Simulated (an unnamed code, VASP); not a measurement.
**MgO: VASP beside the unnamed code**

```
CELL_PARAMETERS angstrom
0.00000 2.07955 2.07955
2.07955 0.00000 2.07955
2.07955 2.07955 0.00000
ATOMIC_POSITIONS crystal
Mg 0.00000 0.00000 0.00000
O 0.50000 0.50000 0.50000
```

Alike in both runs: functional LDA; k mesh 10 × 10 × 10; occupations gaussian, width 0.02 eV; no spin polarisation.

The unnamed code relaxed the structure, and its values are those at the end. VASP's run is a single point on that final structure, the one shown.

|  | VASP | unnamed code |
| --- | --- | --- |
| version | VASP 6.6.1 | unnamed code |
| potentials or method | VASP PAW LDA potentials, release 64 (Mg_sv, O) | scalar-relativistic, plane waves, PAW |
| plane-wave cutoff (eV) | 840 | 420 |
| valence electrons in the cell | 16 | 16 |

|  | VASP | unnamed code | unnamed code less VASP |
| --- | --- | --- | --- |
| gap on the k mesh at the Fermi level (eV) | 5.05 | 5.04 | -0.011 |
| least direct gap on the mesh (eV) | 5.05 | 5.04 | -0.011 |
| pressure (GPa) | 0.6 | 0.0 | -0.63 |

LDA's correlation is that of Perdew and Zunger in VASP and of Perdew and Wang (1992) in the unnamed code.

Run times:

|  | VASP | unnamed code |
| --- | --- | --- |
| wall time | not given | 1.9 s |
| run on | 1 core | 2 threads |
| processor | AMD EPYC 7R13 (Zen 3) | Intel Xeon 6975P-C (Granite Rapids) |
| launch command | `mpirun -np 1 vasp_std > vasp.out` | `dft run input.yaml --threads 2 --pin off --max-ram 5120MiB --backend cpu --events-out ev --progress --plain --runs-dir out` |

Each time is that of a single run on a shared host, so it is rough. The unnamed code's time covers its whole relaxation, of 6 steps. The unnamed code was a development build.
